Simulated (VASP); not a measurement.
SrFe2As2, 5 atoms in the cell. The structure is tetragonal, space group I4/mmm (No. 139). Conventional cell: a = 3.956 Å, b = 3.956 Å, c = 11.418 Å, α = 90.00°, β = 90.00°, γ = 90.00°. Sr (site symmetry 4/mmm) has 10 As at 3.26 to 4.04 Å and 8 Fe at 3.47 Å and 4 Sr at 3.96 Å within 4.3 Å. Fe (site symmetry -4m2) has 4 As at 2.31 Å and 4 Fe at 2.80 Å within 3.0 Å. As (site symmetry 4mm) has 4 Fe at 2.31 Å within 3.0 Å. 

- Program: VASP 6.6.1
- Task: single point
- Functional: PBE
- Potentials or basis: VASP PAW PBE potentials, release 64 (Sr_sv, Fe, As)
- Cutoff: 520 eV
- k mesh: 14 × 14 × 14
- Occupations: gaussian, width 0.05 eV
- Spin: no spin polarisation
- Dipole correction: no
- Further INCAR settings: ALGO = Fast; EDIFF = 1e-07; NBANDS = 26

Potentials or basis: VASP PAW PBE potentials, release 64 (Sr_sv, Fe, As).

Run with:

```bash
$ cat potpaw_PBE.64/Sr_sv/POTCAR potpaw_PBE.64/Fe/POTCAR potpaw_PBE.64/As/POTCAR > POTCAR
$ mpirun -np 1 vasp_std > vasp.out
```

Hardware: 1 thread of AMD EPYC 9R45 (Zen 5), on a shared host.

Task: Estimate the wall time of this run.

Result: Run time: 28 min on 1 thread of AMD EPYC 9R45 (Zen 5), on a shared host, peak memory 0.76 GiB. Counts: scf iterations 26, k points 244.
